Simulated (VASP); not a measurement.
Set up this calculation in VASP 6.6.1, as the native input.

| Quantity | Value |
| --- | --- |
| Task | single point |
| Functional | LDA |
| Potentials or basis | VASP PAW LDA potentials, release 64 (Zn, F) |
| Cutoff | 600 eV |
| k mesh | 6 × 6 × 6 |
| Occupations | gaussian, width 0.01 eV |
| Spin | no spin polarisation |
| Dipole correction | no |
| Further INCAR settings | ALGO = Normal; EDIFF = 1e-06; NBANDS = 20 |

The structure of ZnF2 lies in POSCAR:

```
ZnF2
1.0
    0.0000000000      2.4926535285      2.4926535285
    2.4926535285      0.0000000000      2.4926535285
    2.4926535285      2.4926535285      0.0000000000
Zn F
1 2
Direct
    0.0000000000      0.0000000000      0.0000000000
    0.2500000000      0.2500000000      0.2500000000
    0.7500000000      0.7500000000      0.7500000000
```

One way to write it, as run:

INCAR

```
PREC = Accurate ; ENCUT = 600
EDIFF = 1E-6 ; ISMEAR = 0
SIGMA = 0.01 ; LREAL = F
LASPH = T ; NELM = 120
ALGO = Normal ; ISIF = 2
LWAVE = F ; LCHARG = F
NBANDS = 20 ; GGA_COMPAT = F
```

KPOINTS

```
regular mesh
0
Gamma
  6 6 6
```

Potentials or basis: VASP PAW LDA potentials, release 64 (Zn, F).

Command:

```console
$ cat potpaw_LDA.64/Zn/POTCAR potpaw_LDA.64/F/POTCAR > POTCAR
$ mpirun -np 1 vasp_std > vasp.out
```

Results of the run:

| Item | Value |
| --- | --- |
| Pressure | -5.9 GPa |
| Band gap on the k mesh | 3.32 eV, indirect (least direct gap 4.01 eV) |

Run time: 19 s on 1 thread of Intel Xeon 8259CL (shared host), peak memory 0.14 GiB.
